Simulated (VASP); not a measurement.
# Sc12H (a cell with a defect) in VASP: a series of runs

Sc12H (a cell with a defect) is run at these levels: LDA; tasks: single point.

All numbers are computed with VASP 6.6.1; they aren't measurements. Logs are shortened: lines on timing, memory, paths and dates and some standing lists are left out, and cuts for length are marked.

### 1 The cell of the first run

The cell holds a defect, 13 atoms: a = 6.620 Å, b = 9.930 Å, c = 5.276 Å, α = 90.00°, β = 90.00°, γ = 120.00°.

### 2 Single point, LDA

Input file INCAR:

```
ALGO     = Normal         # electronic algorithm
EDIFF    = 1E-6           # SCF threshold, eV
ENCUT    = 520            # plane-wave cutoff, eV
GGA      = CA             # functional
ISIF     = 2              # what is computed and relaxed
ISMEAR   = 0              # smearing method
LASPH    = T              # aspherical terms in the spheres
LCHARG   = F              # write CHGCAR
LREAL    = F              # projectors in reciprocal space
LWAVE    = F              # write WAVECAR
NBANDS   = 78             # bands
NELM     = 60             # most SCF steps
PREC     = Accurate       # precision mode
SIGMA    = 0.05           # smearing width, eV
```

Input file KPOINTS:

```
k-points
0
Gamma
  3 2 3
```

Input file POSCAR:

```
Sc12H
1.0
    6.6200000000      0.0000000000      0.0000000000
   -4.9650000000      8.5996320000      0.0000000000
    0.0000000000      0.0000000000      5.2761400000
Sc H
12 1
Direct
    0.0004397426     -0.0000261639     -0.0103346386
    0.1723809118      0.2290571271      0.5019277350
   -0.0001097804      0.3318739686      0.0024425053
    0.1628269205      0.5528638900      0.5029114087
    0.0024535593      0.6684843026      0.0025905302
    0.1698058664      0.8867957373      0.5016531025
    0.5005291040     -0.0004357163      0.0022152558
    0.6664289735      0.2215338982      0.5023649865
    0.5003120078      0.3337497465      0.0022812132
    0.6696683782      0.5574565284      0.5027851801
    0.4994320808      0.6663289778      0.0030480617
    0.6605440935      0.8864883986      0.5019152259
    0.0013352828      0.0016214647      0.5326640309
```

Potentials or basis: VASP PAW LDA potentials, release 64 (Sc_sv, H).

The run is started by

```
$ cat potpaw_LDA.64/Sc_sv/POTCAR potpaw_LDA.64/H/POTCAR > POTCAR
$ mpirun -np 1 vasp_std > vasp.out
```

OUTCAR:

```text
EDIFF = 1E-6
   ENCUT = 520
   GGA = CA
   ISIF = 2
   ISMEAR = 0
   LASPH = T
   LREAL = F
   NELM = 60
   PREC = Accurate

 ion  position               nearest neighbor table
   1  0.000  1.000  0.990-   6 3.23  12 3.23   2 3.24   3 3.30   5 3.30   7 3.31   9 3.31   7 3.31
                            11 3.32   6 3.33  12 3.33   2 3.34
   2  0.172  0.229  0.502-  13 1.96   3 3.23   3 3.24   9 3.24   1 3.24   9 3.24   4 3.25  10 3.28
                             8 3.31   8 3.31   1 3.34   6 3.39  12 3.40
   3  1.000  0.332  0.002-   2 3.23   2 3.24   4 3.25   4 3.25   8 3.26   8 3.26   1 3.30   7 3.30
                             9 3.30  11 3.31   9 3.32   5 3.33
   4  0.163  0.553  0.503-   2 3.25   3 3.25   3 3.25   5 3.26   5 3.26  11 3.27  11 3.27  10 3.29
                             8 3.29   6 3.29  12 3.30  10 3.33
   5  0.002  0.668  0.003-   6 3.23   6 3.24  10 3.25  10 3.26   4 3.26   4 3.26   7 3.29   1 3.30
                            11 3.30  11 3.32   9 3.32   3 3.33
   6  0.170  0.887  0.502-  13 1.96   1 3.23   5 3.23   5 3.24   7 3.25  12 3.25   7 3.25  10 3.29
                             4 3.29   8 3.31   1 3.33  12 3.37   2 3.39
   7  0.501  1.000  0.002-  12 3.24   6 3.25  12 3.25   6 3.25   8 3.26   8 3.26   5 3.29   3 3.30
                            11 3.31   1 3.31   1 3.31   9 3.32
   8  0.666  0.222  0.502-   7 3.26   7 3.26   3 3.26   3 3.26   9 3.26   9 3.26   4 3.29   6 3.31
                            12 3.31   2 3.31   2 3.31  10 3.33
   9  0.500  0.334  0.002-   2 3.24   2 3.24   8 3.26   8 3.26  10 3.26  10 3.27   3 3.30  11 3.31
                             1 3.31   3 3.32   7 3.32   5 3.32
  10  0.670  0.557  0.503-   5 3.25   5 3.26  11 3.26  11 3.26   9 3.26   9 3.27   2 3.28   4 3.29
                             6 3.29  12 3.30   8 3.33   4 3.33
  11  0.499  0.666  0.003-  12 3.24  12 3.25  10 3.26  10 3.26   4 3.27   4 3.27   5 3.30   7 3.31
                             9 3.31   3 3.31   1 3.32   5 3.32
  12  0.661  0.886  0.502-  13 1.96   1 3.23  11 3.24   7 3.24   7 3.25   6 3.25  11 3.25  10 3.30
                             4 3.30   8 3.31   1 3.33   6 3.37   2 3.40
  13  0.001  0.002  0.533-   6 1.96  12 1.96   2 1.96

  LATTYP: Found a simple monoclinic cell.
 ALAT       =     6.6200000000
 B/A-ratio  =     0.7970000000
 C/A-ratio  =     1.3228756170
 COS(beta)  =    -0.1889822420

  Lattice vectors:

 A1 = (   6.6200000000,   0.0000000000,   0.0000000000)
 A2 = (   0.0000000000,   0.0000000000,   5.2761400000)
 A3 = (  -1.6550000000,  -8.5996320000,   0.0000000000)

Analysis of symmetry for initial positions (statically):
=====================================================================
 Subroutine PRICEL returns:
 Original cell was already a primitive cell.

 Routine SETGRP: Setting up the symmetry group for a
 simple monoclinic supercell.

 Subroutine GETGRP returns: Found  1 space group operations
 (whereof  1 operations were pure point group operations)
 out of a pool of  4 trial point group operations.

The static configuration has the point symmetry C_1 .

Analysis of symmetry for dynamics (positions and initial velocities):
=====================================================================
 Subroutine PRICEL returns:
 Original cell was already a primitive cell.

 Routine SETGRP: Setting up the symmetry group for a
 simple monoclinic supercell.

 Subroutine GETGRP returns: Found  1 space group operations
 (whereof  1 operations were pure point group operations)
 out of a pool of  4 trial point group operations.

The dynamic configuration has the point symmetry C_1 .

 Subroutine INISYM returns: Found  1 space group operations
 (whereof  1 operations are pure point group operations),
 and found     1 'primitive' translations

----------------------------------------------------------------------------------------

                                     Primitive cell

  volume of cell :     300.3683

  direct lattice vectors                    reciprocal lattice vectors
     6.620000000  0.000000000  0.000000000     0.151057402  0.087213034  0.000000000
    -4.965000000  8.599632000  0.000000000     0.000000000  0.116284046  0.000000000
     0.000000000  0.000000000  5.276140000     0.000000000  0.000000000  0.189532499

  length of vectors
     6.620000000  9.929999775  5.276140000     0.174426065  0.116284046  0.189532499

  position of ions in fractional coordinates (direct lattice)
     0.000439743  0.999973836  0.989665361
     0.172380912  0.229057127  0.501927735
[... 48 lines left out ...]

 -----------------------------------------------------------------------------
|                                                                             |
|           W    W    AA    RRRRR   N    N  II  N    N   GGGG   !!!           |
|           W    W   A  A   R    R  NN   N  II  NN   N  G    G  !!!           |
|           W    W  A    A  R    R  N N  N  II  N N  N  G       !!!           |
[... 45 lines left out ...]
   LSORBIT =      F    spin-orbit coupling
   LASPH  =      T    aspherical Exc in radial PAW
   ENCUT  =  520.0 eV  38.22 Ry    6.18 a.u.  12.31 18.46  9.81*2*pi/ulx,y,z
   NELM   =     60;   NELMIN=  2; NELMDL= -5     # of ELM steps
   EDIFF  = 0.1E-05   stopping-criterion for ELM
   LREAL  =      F    real-space projection
   EDIFFG = 0.1E-04   stopping-criterion for IOM
   NSW    =      0    number of steps for IOM
   IBRION =     -1    ionic relax: 0-MD 1-quasi-New 2-CG
   NFREE  =      0    steps in history (QN), initial steepest desc. (CG)
   ISIF   =      2    stress and relaxation
   ISYM   =      2    0-nonsym 1-usesym 2-fastsym
   POTIM  = 0.5000    time-step for ionic-motion
   TEBEG  =    0.0;   TEEND  =   0.0 temperature during run
   PSTRESS=    0.0 pullay stress
   NELECT =     133.0000    total number of electrons
   NUPDOWN=      -1.0000    fix difference up-down
   EMIN   =  10.00;   EMAX   =-10.00  energy-range for DOS
   EFERMI =   0.00;   METHOD = LEGACY
   ISMEAR =     0;   SIGMA  =   0.05  broadening in eV -4-tet -1-fermi 0-gaus
   EFERMI_NEDOS =   21; number of points for ismear=-14 and -15
   IALGO  =     38    algorithm
   IMIX   =      4    mixing-type and parameters
     AMIX     =   0.40;   BMIX     =  1.00
     AMIX_MAG =   1.60;   BMIX_MAG =  1.00
  volume/ion in A,a.u.               =      23.11       155.92
  Fermi-wavevector in a.u.,A,eV,Ry     =   1.247788  2.357977 21.183915  1.556974
  Thomas-Fermi vector in A             =   2.381904
   LORBIT       =      0    0 simple, 1 ext, 2 COOP (PROOUT), +10 PAW based schemes
   GGA     = CA    functional components
   LHFCALC =     F    Hartree Fock is set to
   AEXX    =    0.0000 exact exchange contribution
   IVDW    =     0    specifies the selected vdW correction
   LEPSILON=     F    determine dielectric tensor
   LRPA    =     F    only Hartree local field effects (RPA)
 non-spin polarized calculation
 Gauss-broadening in eV      SIGMA  =   0.05
  energy-cutoff  :      520.00
  volume of cell :      300.37
 maximum number of plane-waves:      8103
 NGX is ok and might be reduce to    50

 number of electron     133.0000002 magnetization

 Free energy of the ion-electron system (eV)
  ---------------------------------------------------
  ext. energy  EPLUGINS =         0.00000000
  ---------------------------------------------------
  free energy    TOTEN  =       -84.65857788 eV

  energy without entropy =      -84.62360378  energy(sigma->0) =      -84.64109083

 E-fermi :   3.4252     XC(G=0): -10.1208

 val. band max:        3.4220149146   @ k =   0.3333   0.5000   0.3333
 cond. band min:       3.4330238553   @ k =   0.0000   0.0000   0.0000
 fundamental gap:      0.0110089407
 Fermi energy:         3.4252175620

 k-point     1 :       0.0000    0.0000    0.0000
  band No.  band energies     occupation
      1     -45.5489      2.00000
      2     -45.3993      2.00000
      3     -45.3706      2.00000
      4     -45.3580      2.00000
      5     -45.3463      2.00000
      6     -45.3428      2.00000
[... 799 lines left out ...]
     77       4.3383      0.00000
     78       4.4077      0.00000

------------------------ aborting loop because EDIFF is reached ----------------------------------------

  FORCE on cell =-STRESS in cart. coord.  units (eV):
  Direction    XX          YY          ZZ          XY          YZ          ZX
  --------------------------------------------------------------------------------------
  -------------------------------------------------------------------------------------
  Total       -8.2478302     -8.1546711    -12.9844768     -0.0169281      0.0418602      0.0008618
  in kB      -43.9942711    -43.4973567    -69.2597422     -0.0902950      0.2232843      0.0045967
  external PRESSURE =     -52.2504566 kB  Pullay stress =       0.0000000 kB

 VOLUME and BASIS-vectors are now :
 -----------------------------------------------------------------------------
  energy-cutoff  :      520.00
  volume of cell :      300.37
      direct lattice vectors                 reciprocal lattice vectors
     6.620000000  0.000000000  0.000000000     0.151057402  0.087213034  0.000000000
    -4.965000000  8.599632000  0.000000000     0.000000000  0.116284046  0.000000000
     0.000000000  0.000000000  5.276140000     0.000000000  0.000000000  0.189532499

 POSITION                                       TOTAL-FORCE (eV/Angst)
 -----------------------------------------------------------------------------------
     -4.96196      8.59941      5.22161         0.001437      0.003526     -0.120000
      0.00389      1.96981      2.64824        -0.000476      0.006124     -0.032096
      4.97152      2.85399      0.01289         0.007588      0.000276     -0.007395
     -1.66706      4.75443      2.65343        -0.001999     -0.001308     -0.003032
     -3.30278      5.74872      0.01367         0.005910      0.011827     -0.006541
     -3.27883      7.62612      2.64679         0.008701     -0.011717     -0.035786
     -1.64933      8.59589      0.01169         0.000146     -0.012762     -0.008824
      3.31184      1.90511      2.65055         0.000470      0.000935     -0.003492
      1.65500      2.87012      0.01204        -0.008330      0.001824     -0.010559
      1.66543      4.79392      2.65277         0.000580     -0.000627     -0.003847
     -0.00208      5.73018      0.01608        -0.005013      0.002488     -0.002570
     -0.02861      7.62347      2.64817        -0.008718     -0.006422     -0.033638
      0.00079      0.01394      2.81041        -0.000296      0.005835      0.267781
 -----------------------------------------------------------------------------------
    total drift:                                0.000276     -0.000162     -0.001642

  FREE ENERGIE OF THE ION-ELECTRON SYSTEM (eV)
  ---------------------------------------------------
  free  energy   TOTEN  =       -84.6585778778 eV

  energy  without entropy=      -84.6236037810  energy(sigma->0) =      -84.64109083
```

It took 7.5 min on 1 thread of AMD EPYC 7R13 (Zen 3), shared host; peak memory 0.35 GiB.

Results:

```
Free energy            : -84.6586 eV
Pressure               : -5.2 GPa
Largest force          : 0.268 eV/Å
Band gap on the k mesh : zero (an odd number of electrons rules out a gap without spin polarisation)
```

Forces on the atoms (eV/Å):
```
Sc   0.001  0.004 -0.120
Sc   0.000  0.006 -0.032
Sc   0.008  0.000 -0.007
Sc  -0.002 -0.001 -0.003
Sc   0.006  0.012 -0.007
Sc   0.009 -0.012 -0.036
Sc   0.000 -0.013 -0.009
Sc   0.000  0.001 -0.003
Sc  -0.008  0.002 -0.011
Sc   0.001 -0.001 -0.004
Sc  -0.005  0.002 -0.003
Sc  -0.009 -0.006 -0.034
H    0.000  0.006  0.268
```

Caveat: the k points lie up to 0.40 Å⁻¹ apart, too coarse for converged energies and pressures of a metal.

### 3 Single point, LDA

Input file INCAR:

```
SYSTEM = Sc12H
PREC = Accurate
ENCUT = 520
EDIFF = 1E-6
ISMEAR = 0
SIGMA = 0.05
LREAL = .False.
LASPH = .True.
NELM = 100
ALGO = Normal
ISIF = 2
LWAVE = .False.
LCHARG = .True.
LELF = .True.
LVHAR = .True.
NBANDS = 78
```

Input file KPOINTS:

```
regular mesh
0
Gamma
  3 2 3
  0 0 0
```

Input file POSCAR:

```
Sc12H
1.0
    6.6200000000      0.0000000000      0.0000000000
   -4.9650000000      8.5996320000      0.0000000000
    0.0000000000      0.0000000000      5.2761400000
Sc H
12 1
Direct
    0.0016046885      0.0003766440     -0.0141618683
    0.1705218207      0.2255525585      0.5038279879
    0.0007612092      0.3321956102      0.0034216302
    0.1648687596      0.5537049725      0.5045502962
    0.0032567205      0.6684436032      0.0043840762
    0.1691848189      0.8883797586      0.5038867430
    0.5015217981     -0.0001791937      0.0040785498
    0.6670836432      0.2214788958      0.5025660805
    0.5012500207      0.3338521927      0.0029286562
    0.6697968152      0.5569705773      0.5041310504
    0.5007813259      0.6666123620      0.0057833947
    0.6655392067      0.8882460319      0.5047773562
    0.0021061762      0.0012881947      0.5993715102
```

Potentials or basis: VASP PAW LDA potentials, release 64 (Sc_sv, H).

The run is started by

```
$ cat potpaw_LDA.64/Sc_sv/POTCAR potpaw_LDA.64/H/POTCAR > POTCAR
$ mpirun -np 1 vasp_std > vasp.out
```

Run time: 9.2 min. Hardware: 1 thread of Intel Xeon (Emerald Rapids), shared host; peak memory 0.39 GiB.

Results (log left out):

```
Free energy            : -84.7463 eV
Pressure               : -5.1 GPa
Largest force          : 0.017 eV/Å
Band gap on the k mesh : zero (an odd number of electrons rules out a gap without spin polarisation)
```

Forces in eV/Å, atoms in the order of the input:
```
Sc   0.003 -0.001  0.015
Sc   0.001  0.017 -0.004
Sc   0.000  0.002 -0.002
Sc  -0.001 -0.004  0.001
Sc  -0.001  0.001 -0.002
Sc   0.008 -0.007 -0.004
Sc   0.001  0.002 -0.001
Sc   0.000  0.001  0.002
Sc   0.000 -0.002 -0.001
Sc   0.001  0.002  0.001
Sc   0.000 -0.002 -0.001
Sc  -0.013 -0.009 -0.003
H    0.001 -0.001 -0.001
```

Stress tensor (GPa, compression positive):
```
-4.68  0.00  0.00
 0.00 -4.67  0.02
 0.00  0.02 -6.08
```

Levels at points of the mesh, in eV from the Fermi level:
| k point | band 63 | band 64 | band 65 | band 66 | band 67 | band 68 | band 69 | band 70 |
| --- | --- | --- | --- | --- | --- | --- | --- | --- |
| (0.00, 0.00, 0.00) | -0.56 | -0.53 | -0.47 | -0.41 | -0.27 | -0.26 | 0.02 | 0.10 |
| (0.00, 0.50, 0.00) | -0.57 | -0.56 | -0.47 | -0.27 | -0.26 | -0.25 | -0.01 | 0.08 |

Caveat: the k points lie up to 0.40 Å⁻¹ apart, too coarse for converged energies and pressures of a metal.

### 4 Single point, LDA

Input file INCAR:

```
PREC = Accurate ; ENCUT = 520
EDIFF = 1E-6 ; ISMEAR = 0
SIGMA = 0.05 ; LREAL = F
LASPH = T ; NELM = 60
ALGO = Normal ; ISIF = 2
LWAVE = F ; LCHARG = F
GGA = CA ; NBANDS = 78
```

Input file KPOINTS:

```
Automatic mesh
0
Gamma
  3 2 3
```

Input file POSCAR:

```
Sc12H
1.0
    6.6200000000      0.0000000000      0.0000000000
   -4.9650000000      8.5996320000      0.0000000000
    0.0000000000      0.0000000000      5.2761400000
Sc H
12 1
Direct
    0.0010063781      0.0001025625     -0.0177798542
    0.1721519429      0.2281554606      0.5029775556
    0.0003572731      0.3319812987      0.0037381495
    0.1635567779      0.5530843645      0.5046816423
    0.0029125359      0.6684954659      0.0041274492
    0.1698368950      0.8872526173      0.5024904570
    0.5010467567     -0.0003374563      0.0034155652
    0.6667647381      0.2214899428      0.5035224615
    0.5007751983      0.3337953298      0.0034157547
    0.6699433279      0.5573868742      0.5044454848
    0.4999903925      0.6664192142      0.0050569166
    0.6620756918      0.8869772567      0.5030488198
    0.0017441521      0.0015541363      0.5658638702
```

The run is started by

```
$ cat potpaw_LDA.64/Sc_sv/POTCAR potpaw_LDA.64/H/POTCAR > POTCAR
$ mpirun -np 1 vasp_std > vasp.out
```

Run time: 10 min. Hardware: 1 thread of Intel Xeon (Emerald Rapids), shared host; peak memory 0.39 GiB.

It converged, with:

```yaml
Free_energy: -84.7172 eV
Pressure: -5.2 GPa
Largest_force: 0.301 eV/Å
Band_gap_on_the_k_mesh: zero (an odd number of electrons rules out a gap without spin polarisation)
```

Forces on the atoms (eV/Å):
```
Sc   0.002  0.004 -0.096
Sc   0.000 -0.002 -0.044
Sc   0.006  0.001 -0.011
Sc   0.000  0.001 -0.005
Sc   0.005  0.009 -0.010
Sc   0.003 -0.006 -0.047
Sc   0.000 -0.009 -0.013
Sc  -0.001 -0.002 -0.005
Sc  -0.007  0.001 -0.015
Sc  -0.001 -0.001 -0.006
Sc  -0.004  0.002 -0.005
Sc  -0.002 -0.002 -0.044
H    0.000  0.002  0.301
```

Stress tensor (GPa, compression positive):
```
-4.52  0.00  0.00
 0.00 -4.50  0.03
 0.00  0.03 -6.57
```

Levels at points of the mesh, in eV from the Fermi level:
```csv
k point,band 64,band 65,band 66,band 67,band 68,band 69
"(0.00, 0.00, 0.00)",-0.53,-0.47,-0.41,-0.27,-0.26,0.01
"(0.00, 0.50, 0.00)",-0.56,-0.48,-0.27,-0.26,-0.25,0.00
```

Caveat: the k points lie up to 0.40 Å⁻¹ apart, too coarse for converged energies and pressures of a metal.

### 5 Summary

| cell | gap on the mesh (eV) | pressure (GPa) | largest force (eV/Å) |
| --- | --- | --- | --- |
| as given, atomic positions A | none | -5.2 | 0.27 |
| as given, atomic positions B | none | -5.1 | 0.02 |
| as given, atomic positions C | none | -5.2 | 0.30 |

Alike in all rows: task single point; level LDA; potentials or basis VASP PAW LDA potentials, release 64 (Sc_sv, H); no spin polarisation; k mesh 3 × 2 × 3; cutoff (eV) 520; smearing gaussian 0.05 eV.

Caveats: all runs use coarse meshes.

Absolute energies hang on the potentials; compare differences alone.
